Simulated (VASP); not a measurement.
Write the native input for VASP 6.6.1 that does the following.

```
Task                   : relaxation of cell and atoms
Functional             : PBE
Potentials or basis    : VASP PAW PBE potentials, release 64 (S)
Cutoff                 : 600 eV
k mesh                 : 18 × 18 × 18
Occupations            : fermi-dirac, width 0.08 eV
Spin                   : no spin polarisation
Target pressure        : 58 GPa
Dipole correction      : no
Further INCAR settings : ALGO = Normal; EDIFF = 1e-07; IBRION = 2; EDIFFG = -0.005; NSW = 60; ISIF = 3
```

The structure of S lies in POSCAR:

```
S
1.0
   -2.1738923136      2.1738923136      1.1956407725
    2.1738923136     -2.1738923136      1.1956407725
    2.1738923136      2.1738923136     -1.1956407725
S
2
Direct
   -0.3750000000     -0.1250000000     -0.2500000000
    0.3750000000      0.1250000000      0.2500000000
```

The input as run:

INCAR

```
  PREC = Accurate
  ENCUT = 600
  EDIFF = 1E-7
  ISMEAR = -1
  SIGMA = 0.08
  LREAL = F
  LASPH = T
  NELM = 80
  ALGO = Normal
  ISIF = 3
  LWAVE = F
  LCHARG = F
  GGA = PE
  IBRION = 2
  NSW = 60
  EDIFFG = -0.005
  PSTRESS = 580.0
```

KPOINTS

```
Automatic mesh
0
Gamma
  18 18 18
```

Potentials or basis: VASP PAW PBE potentials, release 64 (S).

Run with:

```sh
$ cat potpaw_PBE.64/S/POTCAR > POTCAR
$ mpirun -np 1 vasp_std > vasp.out
```

Results of the run:

- Relaxed volume: 11.74 Å³/atom
- Relaxed cell: a = 3.403 Å, b = 3.403 Å, c = 3.403 Å, α = 96.47°, β = 96.47°, γ = 140.76°
- Space group after relaxing (to 0.1 Å): I4_1/amd (No. 141)
- Energy change on relaxing (the run minimises the enthalpy): -200.6 meV/atom
- Ionic steps: 13
- Pressure after relaxing: 58.0 GPa
- Band gap on the k mesh: zero (bands 6 and 7 overlap by 7.08 eV)

Caveat: the cell is relaxed towards a set pressure, so the run minimises the enthalpy, not the energy.

Wall time 7.1 min on 1 thread of Intel(R) Xeon(R) 6975P-C (Granite Rapids), on a shared host, peak memory 0.26 GiB.
